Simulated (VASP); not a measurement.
Runs of VASP 6.6.1 on Ba2Al. The structure is that of space group Fd-3m (No. 227), or close to it. The cells are those of the table. 

```tsv
task	cell	k mesh	cutoff (eV)	gap on the mesh (eV)	pressure (GPa)
relaxation of cell and atoms	relaxed from a = 6.364 Å, angles 60.0°, 6 atoms	4 × 4 × 4	600	none	0.0
single point	a = 7.098 Å, angles 60.0°, 6 atoms	8 × 8 × 8	520	none	0.4
single point	a = 6.364 Å, angles 60.0°, 6 atoms	4 × 4 × 4	520	none	(a)
single point	a = 7.026 Å, angles 60.0°, 6 atoms	4 × 4 × 4	520	none	0.8
```

Alike in all rows: level PBE; potentials or basis VASP PAW PBE potentials, release 64 (Ba_sv, Al); no spin polarisation; smearing gaussian 0.1 eV.

Task: Estimate the missing entries.

Result: (a) 10.6.

Caveats: spin-orbit coupling is left out, which moves the levels of the heavy elements; the cell stands under pressure (at least some runs).

A k mesh can miss the band edges, and the runs leave out spin-orbit coupling on Ba.

A gap of «none» marks levels without a gap at the run's occupations.

Wall time of the runs with 6 atoms in the input: PBE single point (3 runs), 53 s to 7.4 min each; PBE cell relaxation, 12 min. They ran on one MPI rank of Intel Xeon Platinum 8259CL (Skylake/Cascade Lake). This isn't a like-for-like benchmark. The hosts were shared, so the times are rough.
